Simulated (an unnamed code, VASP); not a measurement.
# SnTe: VASP beside the unnamed code

Contents of INCAR:

```
ALGO = Normal
EDIFF = 1E-6
ENCUT = 520
GGA = PE
ISIF = 2
ISMEAR = 0
LASPH = True
LCHARG = False
LREAL = False
LWAVE = False
NBANDS = 17
NELM = 80
PREC = Accurate
SIGMA = 0.1
```

File KPOINTS:

```
k-points
0
Gamma
  4 4 4
```

POSCAR

```
SnTe
1.0
    2.5241389200     -3.0351979500      0.0000000000
    2.5241389200      3.0351979500      0.0000000000
    0.0000000000      0.0000000000      4.0718340600
Sn Te
1 1
Direct
    0.5000000000      0.5000000000      0.0000000000
    0.0000000000      0.0000000000      0.0000000000
```

Input for the unnamed code:

```yaml
crystal:
  lattice:
    - [2.52413892, -3.03519795, 0.0]
    - [2.52413892, 3.03519795, 0.0]
    - [0.0, 0.0, 4.07183406]
  atoms:
    - { symbol: Sn, position: [0.5, 0.5, 0.0] }
    - { symbol: Te, position: [0.0, 0.0, 0.0] }
basis:
  ecutwfc: 420
kpoints:
  mp_grid: { grid: [4, 4, 4] }
hamiltonian:
  xc: pbe
scf:
  occupations: { method: gaussian, width: 0.1 }
  lower_state_search: "off"
output:
  forces: true
  stress: true
  eigenvalues: true
```

Alike in both runs: task single point; functional PBE; k mesh 4 × 4 × 4; occupations gaussian, width 0.1 eV; no spin polarisation.

|  | VASP | unnamed code |
| --- | --- | --- |
| version | VASP 6.6.1 | unnamed code |
| potentials or method | VASP PAW PBE potentials, release 64 (Sn_d, Te) | scalar-relativistic, plane waves, PAW |
| plane-wave cutoff (eV) | 520 | 420 |
| valence electrons in the cell | 20 | 30 |

The unnamed code gave:

| Item | Value |
| --- | --- |
| gap on the k mesh at the Fermi level (eV) | none |
| pressure (GPa) | 20.9 |
| traceless stress, the component that is largest in VASP (GPa) | 33.96 |

Which values does VASP return?

gap on the k mesh at the Fermi level (eV): none; pressure (GPa): 20.8; traceless stress, the component that is largest in VASP (GPa): 33.81.

A gap of «none» marks a metal or a gap that the smearing closes. VASP's potentials hold 20 valence electrons a cell and the unnamed code's 30, so a difference there can come from the potentials and not from the codes.

The k mesh is coarse, so the values compare programs but aren't converged. Neither program's run includes spin-orbit coupling.

Time and hardware:

|  | VASP | unnamed code |
| --- | --- | --- |
| wall time | not given | 1 s |
| run on | 1 core | 1 thread |
| processor | Intel Xeon 8259CL | Intel Xeon 6975P-C (Granite Rapids) |
| launch command | `mpirun -np 1 vasp_std > vasp.out` | `dft run input.yaml --threads 1 --pin off --max-ram 2560MiB --backend cpu --events-out ev --progress --plain --runs-dir out` |

Each run was timed once on a host shared with other jobs, which can slow it. A run may also have computed things that aren't shown. The unnamed code was a development build. These times show the scale of the cost.
